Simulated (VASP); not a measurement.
# HgPtSeF3 (P4/mmm) in VASP: relaxation of cell and atoms with PBE

Aim: the relaxation of cell and atoms of HgPtSeF3 with PBE.

Everything below comes from runs of VASP 6.6.1. Logs are shortened: lines on timing, memory, paths and dates and some standing lists are left out, and cuts for length are marked.

**1. The cell of the first run**

Symmetry: P4/mmm, No. 123, tetragonal system. Conventional cell: a = 4.805 Å, b = 4.805 Å, c = 5.183 Å, α = 90.00°, β = 90.00°, γ = 90.00°. Within 3.6 Å of Hg (site symmetry 4/mmm) lie 10 F at 2.59 to 3.53 Å and 4 Se at 3.40 Å. Within 3.2 Å of Pt (site symmetry 4/mmm) lie 4 F at 2.40 Å and 2 Se at 2.59 Å. Within 3.6 Å of Se (site symmetry 4/mmm) lie 2 Pt at 2.59 Å and 4 Hg at 3.40 Å and 8 F at 3.53 Å. Within 3.2 Å of F (site symmetry mmm) lie 2 Pt at 2.40 Å and 2 F at 2.40 Å. Within 3.2 Å of F (site symmetry 4/mmm) lie 4 F at 2.40 Å and 2 Hg at 2.59 Å.

The cell was generated, and may not be a known phase.

**2. Relaxation of cell and atoms, PBE**

Input file INCAR:

```
ALGO = Normal
EDIFF = 1E-7
EDIFFG = -0.08
ENCUT = 600
GGA = PE
GGA_COMPAT = False
IBRION = 2
ISIF = 3
ISMEAR = 0
LASPH = True
LCHARG = False
LREAL = False
LWAVE = False
NELM = 120
NELMIN = 4
NSW = 36
PREC = Accurate
SIGMA = 0.15
```

Input file KPOINTS:

```
k-points
0
Gamma
  3 3 3
```

Input file POSCAR:

```
HgPtSeF3
1.0
    4.8049134500      0.0000000000      0.0000000000
    0.0000000000      4.8049134500      0.0000000000
    0.0000000000      0.0000000000      5.1830897500
Hg Pt Se F
1 1 1 3
Direct
    0.0000000000      0.0000000000      0.5000000000
    0.5000000000      0.5000000000      0.0000000000
    0.5000000000      0.5000000000      0.5000000000
    0.0000000000      0.5000000000      0.0000000000
    0.5000000000      0.0000000000      0.0000000000
    0.0000000000      0.0000000000      0.0000000000
```

Potentials or basis: VASP PAW PBE potentials, release 64 (Hg, Pt, Se, F).

On the command line:

```
cat potpaw_PBE.64/Hg/POTCAR potpaw_PBE.64/Pt/POTCAR potpaw_PBE.64/Se/POTCAR potpaw_PBE.64/F/POTCAR > POTCAR
mpirun -np 1 vasp_std > vasp.out
```

OUTCAR:

```text
EDIFF = 1E-7
   EDIFFG = -0.08
   ENCUT = 600
   GGA = PE
   IBRION = 2
   ISIF = 3
   ISMEAR = 0
   LASPH = True
   LREAL = False
   NELM = 120
   NELMIN = 4
   NSW = 36
   PREC = Accurate

 ion  position               nearest neighbor table
   1  0.000  0.000  0.500-   6 2.59   6 2.59
   2  0.500  0.500  0.000-   4 2.40   5 2.40   5 2.40   4 2.40   3 2.59   3 2.59
   3  0.500  0.500  0.500-   2 2.59   2 2.59
   4  0.000  0.500  0.000-   2 2.40   2 2.40
   5  0.500  0.000  0.000-   2 2.40   2 2.40
   6  0.000  0.000  0.000-   1 2.59   1 2.59

  LATTYP: Found a simple tetragonal cell.
 ALAT       =     4.8049134500
 C/A-ratio  =     1.0787061628

  Lattice vectors:

 A1 = (   4.8049134500,   0.0000000000,   0.0000000000)
 A2 = (   0.0000000000,   4.8049134500,   0.0000000000)
 A3 = (   0.0000000000,   0.0000000000,   5.1830897500)

Analysis of symmetry for initial positions (statically):
=====================================================================
 Subroutine PRICEL returns:
 Original cell was already a primitive cell.

 Routine SETGRP: Setting up the symmetry group for a
 simple tetragonal supercell.

 Subroutine GETGRP returns: Found 16 space group operations
 (whereof 16 operations were pure point group operations)
 out of a pool of 16 trial point group operations.

The static configuration has the point symmetry D_4h.

Analysis of symmetry for dynamics (positions and initial velocities):
=====================================================================
 Subroutine PRICEL returns:
 Original cell was already a primitive cell.

 Routine SETGRP: Setting up the symmetry group for a
 simple tetragonal supercell.

 Subroutine GETGRP returns: Found 16 space group operations
 (whereof 16 operations were pure point group operations)
 out of a pool of 16 trial point group operations.

The dynamic configuration has the point symmetry D_4h.

 Subroutine INISYM returns: Found 16 space group operations
 (whereof 16 operations are pure point group operations),
 and found     1 'primitive' translations

----------------------------------------------------------------------------------------

                                     Primitive cell

  volume of cell :     119.6630

  direct lattice vectors                    reciprocal lattice vectors
     4.804913450  0.000000000  0.000000000     0.208120294  0.000000000  0.000000000
     0.000000000  4.804913450  0.000000000     0.000000000  0.208120294  0.000000000
     0.000000000  0.000000000  5.183089750     0.000000000  0.000000000  0.192935112

  length of vectors
     4.804913450  4.804913450  5.183089750     0.208120294  0.208120294  0.192935112

  position of ions in fractional coordinates (direct lattice)
     0.000000000  0.000000000  0.500000000
     0.500000000  0.500000000  0.000000000
     0.500000000  0.500000000  0.500000000
     0.000000000  0.500000000  0.000000000
     0.500000000  0.000000000  0.000000000
     0.000000000  0.000000000  0.000000000

  ion indices of the primitive-cell ions
   primitive index   ion index
                 1           1
                 2           2
                 3           3
                 4           4
                 5           5
                 6           6

----------------------------------------------------------------------------------------

 KPOINTS: k-points

Automatic generation of k-mesh.
 Grid dimensions read from file:
 generate k-points for:    3    3    3

 Generating k-lattice:

  Cartesian coordinates                     Fractional coordinates (reciprocal lattice)
     0.069373431  0.000000000  0.000000000     0.333333333  0.000000000  0.000000000
     0.000000000  0.069373431  0.000000000     0.000000000  0.333333333  0.000000000
     0.000000000  0.000000000  0.064311704     0.000000000  0.000000000  0.333333333

  Length of vectors
     0.069373431  0.069373431  0.064311704

  Shift w.r.t. Gamma in fractional coordinates (k-lattice)
     0.000000000  0.000000000  0.000000000

 Subroutine IBZKPT returns following result:
 ===========================================

 Found      6 irreducible k-points:

 Following reciprocal coordinates:
            Coordinates               Weight
  0.000000  0.000000  0.000000      1.000000
  0.333333  0.000000  0.000000      4.000000
  0.333333  0.333333  0.000000      4.000000
  0.000000  0.000000  0.333333      2.000000
  0.333333  0.000000  0.333333      8.000000
  0.333333  0.333333  0.333333      8.000000
   k-points           NKPTS =      6   k-points in BZ     NKDIM =      6   number of bands    NBANDS=     29
   number of dos      NEDOS =    301   number of ions     NIONS =      6
   total plane-waves  NPLWV =  67200
   dimension x,y,z NGX =    40 NGY =   40 NGZ =   42
   dimension x,y,z NGXF=    80 NGYF=   80 NGZF=   84
   ions per type =               1   1   1   3
   NGX,Y,Z   is equivalent  to a cutoff of  13.84, 13.84, 13.47 a.u.
   NGXF,Y,Z  is equivalent  to a cutoff of  27.68, 27.68, 26.94 a.u.
 SYSTEM =  unknown system
   PREC   = accura    normal or accurate (medium, high low for compatibility)
   ISTART =      0    job   : 0-new  1-cont  2-samecut
   ICHARG =      2    charge: 1-file 2-atom 10-const
   ISPIN  =      1    spin polarized calculation?
   LNONCOLLINEAR =      F non collinear calculations
   LSORBIT =      F    spin-orbit coupling
   LASPH  =      T    aspherical Exc in radial PAW
   ENCUT  =  600.0 eV  44.10 Ry    6.64 a.u.   9.60  9.60 10.35*2*pi/ulx,y,z
   NELM   =    120;   NELMIN=  4; NELMDL= -5     # of ELM steps
   EDIFF  = 0.1E-06   stopping-criterion for ELM
   LREAL  =      F    real-space projection
   EDIFFG = -.8E-01   stopping-criterion for IOM
   NSW    =     36    number of steps for IOM
   IBRION =      2    ionic relax: 0-MD 1-quasi-New 2-CG
   NFREE  =      1    steps in history (QN), initial steepest desc. (CG)
   ISIF   =      3    stress and relaxation
   ISYM   =      2    0-nonsym 1-usesym 2-fastsym
   POTIM  = 0.5000    time-step for ionic-motion
   TEBEG  =    0.0;   TEEND  =   0.0 temperature during run
   PSTRESS=    0.0 pullay stress
   NELECT =      49.0000    total number of electrons
   NUPDOWN=      -1.0000    fix difference up-down
   EMIN   =  10.00;   EMAX   =-10.00  energy-range for DOS
   EFERMI =   0.00;   METHOD = LEGACY
   ISMEAR =     0;   SIGMA  =   0.15  broadening in eV -4-tet -1-fermi 0-gaus
   EFERMI_NEDOS =   21; number of points for ismear=-14 and -15
   IALGO  =     38    algorithm
   IMIX   =      4    mixing-type and parameters
     AMIX     =   0.40;   BMIX     =  1.00
     AMIX_MAG =   1.60;   BMIX_MAG =  1.00
  volume/ion in A,a.u.               =      19.94       134.59
  Fermi-wavevector in a.u.,A,eV,Ry     =   1.215683  2.297307 20.107838  1.477884
  Thomas-Fermi vector in A             =   2.351062
   LORBIT       =      0    0 simple, 1 ext, 2 COOP (PROOUT), +10 PAW based schemes
   GGA     = PE    functional components
   LHFCALC =     F    Hartree Fock is set to
   AEXX    =    0.0000 exact exchange contribution
   IVDW    =     0    specifies the selected vdW correction
   LEPSILON=     F    determine dielectric tensor
   LRPA    =     F    only Hartree local field effects (RPA)
 conjugate gradient relaxation of ions
 non-spin polarized calculation
 Gauss-broadening in eV      SIGMA  =   0.15
  energy-cutoff  :      600.00
  volume of cell :      119.66
 maximum number of plane-waves:      4033
 NGX is ok and might be reduce to    40

--------------------------------------- Ionic step        1  -------------------------------------------

 number of electron      48.9999972 magnetization

 Free energy of the ion-electron system (eV)
  ---------------------------------------------------
  ext. energy  EPLUGINS =         0.00000000
  ---------------------------------------------------
  free energy    TOTEN  =       -16.96106409 eV

  energy without entropy =      -16.88661302  energy(sigma->0) =      -16.92383856

 E-fermi :   0.2621     XC(G=0):  -9.3263

 val. band max:        0.2250003614   @ k =   0.3333   0.0000   0.3333
 cond. band min:       0.3970486966   @ k =   0.3333   0.0000   0.3333
 fundamental gap:      0.1720483352
 Fermi energy:         0.2621486678

 k-point     1 :       0.0000    0.0000    0.0000
  band No.  band energies     occupation
      1     -20.9897      2.00000
      2     -20.7126      2.00000
      3     -19.7271      2.00000
      4     -12.0610      2.00000
      5      -5.0367      2.00000
      6      -5.0344      2.00000
[... 21 lines left out ...]
     28       2.1876      0.00000
     29       7.9460      0.00000
[... 300 lines left out ...]
 POSITION                                       TOTAL-FORCE (eV/Angst)
 -----------------------------------------------------------------------------------
      0.00000     -0.00000      2.42339         0.000000      0.000000      0.000000
      2.23730      2.23730      4.84679         0.000000     -0.000000      0.000000
      2.23730      2.23730      2.42339         0.000000     -0.000000      0.000000
      0.00000      2.23730      0.00000         0.000000     -0.000000      0.000000
      2.23730     -0.00000      4.84679         0.000000      0.000000      0.000000
      0.00000     -0.00000      4.84679         0.000000      0.000000      0.000000
 -----------------------------------------------------------------------------------
    total drift:                                0.000000      0.000000      0.000000

  FREE ENERGIE OF THE ION-ELECTRON SYSTEM (eV)
  ---------------------------------------------------
  free  energy   TOTEN  =       -17.8986030253 eV

  energy  without entropy=      -17.8366504818  energy(sigma->0) =      -17.86762675

--------------------------------------- Ionic step        5  -------------------------------------------

 number of electron      48.9999995 magnetization

 Free energy of the ion-electron system (eV)
  ---------------------------------------------------
  ext. energy  EPLUGINS =         0.00000000
  ---------------------------------------------------
  free energy    TOTEN  =       -17.90513911 eV

  energy without entropy =      -17.83755635  energy(sigma->0) =      -17.87134773

 E-fermi :   2.3677     XC(G=0): -10.4291

 val. band max:        2.3215315771   @ k =   0.3333   0.0000   0.3333
 cond. band min:       2.5166955222   @ k =   0.3333   0.0000   0.3333
 fundamental gap:      0.1951639450
 Fermi energy:         2.3676729573

 k-point     1 :       0.0000    0.0000    0.0000
  band No.  band energies     occupation
      1     -20.1623      2.00000
      2     -19.6589      2.00000
      3     -18.1074      2.00000
      4     -10.8099      2.00000
      5      -3.3959      2.00000
      6      -3.3723      2.00000
[... 21 lines left out ...]
     28       4.9674      0.00000
     29       9.8609      0.00000
[... 171 lines left out ...]
 VOLUME and BASIS-vectors are now :
 -----------------------------------------------------------------------------
  energy-cutoff  :      600.00
  volume of cell :       96.47
      direct lattice vectors                 reciprocal lattice vectors
     4.443039823  0.000000000  0.000000000     0.225071131  0.000000000  0.000000000
     0.000000000  4.443039823  0.000000000     0.000000000  0.225071131  0.000000000
     0.000000000 -0.000000000  4.886698729     0.000000000 -0.000000000  0.204637129

 POSITION                                       TOTAL-FORCE (eV/Angst)
 -----------------------------------------------------------------------------------
      0.00000     -0.00000      2.44335         0.000000     -0.000000      0.000000
      2.22152      2.22152      0.00000         0.000000      0.000000      0.000000
      2.22152      2.22152      2.44335         0.000000     -0.000000      0.000000
      0.00000      2.22152      0.00000         0.000000      0.000000      0.000000
      2.22152      0.00000      0.00000         0.000000      0.000000      0.000000
      0.00000      0.00000      0.00000         0.000000      0.000000      0.000000
 -----------------------------------------------------------------------------------
    total drift:                                0.000000      0.000000     -0.000000

  FREE ENERGIE OF THE ION-ELECTRON SYSTEM (eV)
  ---------------------------------------------------
  free  energy   TOTEN  =       -17.9051391121 eV

  energy  without entropy=      -17.8375563512  energy(sigma->0) =      -17.87134773

 reached required accuracy - stopping structural energy minimisation
```

Run time: 3.1 min. Hardware: 1 thread of Intel Xeon 8481C, shared host; peak memory 0.27 GiB.

Results:

```yaml
Free_energy: -17.9051 eV
Relaxed_volume: 16.08 Å³/atom
Relaxed_cell: a = 4.443 Å, b = 4.443 Å, c = 4.887 Å, α = 90.00°, β = 90.00°, γ = 90.00°
Space_group_after_relaxing_to_0.1_Å: P4/mmm (No. 123)
Energy_gained_by_relaxing: 157.3 meV/atom
Ionic_steps: 5
Pressure_after_relaxing: 0.2 GPa
Band_gap_on_the_k_mesh: zero (an odd number of electrons rules out a gap without spin polarisation)
```

Stress tensor (GPa, compression positive):
```
0.09 0.00 0.00
0.00 0.09 0.00
0.00 0.00 0.29
```

Step by step:
```tsv
step	energy change (eV)	largest force (eV/Å)	pressure (GPa)	volume (Å³)
1	0.0000	0.0000	-10.62	119.66
2	-0.9113	0.0000	-0.60	98.20
3	-0.9119	0.0000	-0.22	97.77
4	-0.9375	0.0000	-0.09	97.04
5	-0.9441	0.0000	0.16	96.47
```

Final structure:
```
Hg Pt Se F
1.0
     4.44304    0.00000    0.00000
     0.00000    4.44304    0.00000
     0.00000    0.00000    4.88670
Hg Pt Se F
1 1 1 3
Direct
  0.00000 0.00000 0.50000
  0.50000 0.50000 0.00000
  0.50000 0.50000 0.50000
  0.00000 0.50000 0.00000
  0.50000 0.00000 0.00000
  0.00000 0.00000 0.00000
```

Levels at points of the mesh, in eV from the Fermi level:
```
           k point  band 22  band 23  band 24  band 25  band 26  band 27  band 28  band 29
(0.00, 0.00, 0.00)    -1.54    -1.54    -1.21    -0.68    -0.11    -0.11     2.60     7.49
```

Caveat: the k points lie up to 0.47 Å⁻¹ apart in the final cell, too coarse for converged energies and pressures of a metal; the volume moved by over 15 % at a fixed basis, so the end points are rough; spin-orbit coupling is left out, which moves the levels of the heavy elements; an odd number of electrons without spin polarisation forces a metal; a magnetic or distorted state may lie lower.

The gap in the log of VASP goes by the Fermi energy; the results here count the filled bands.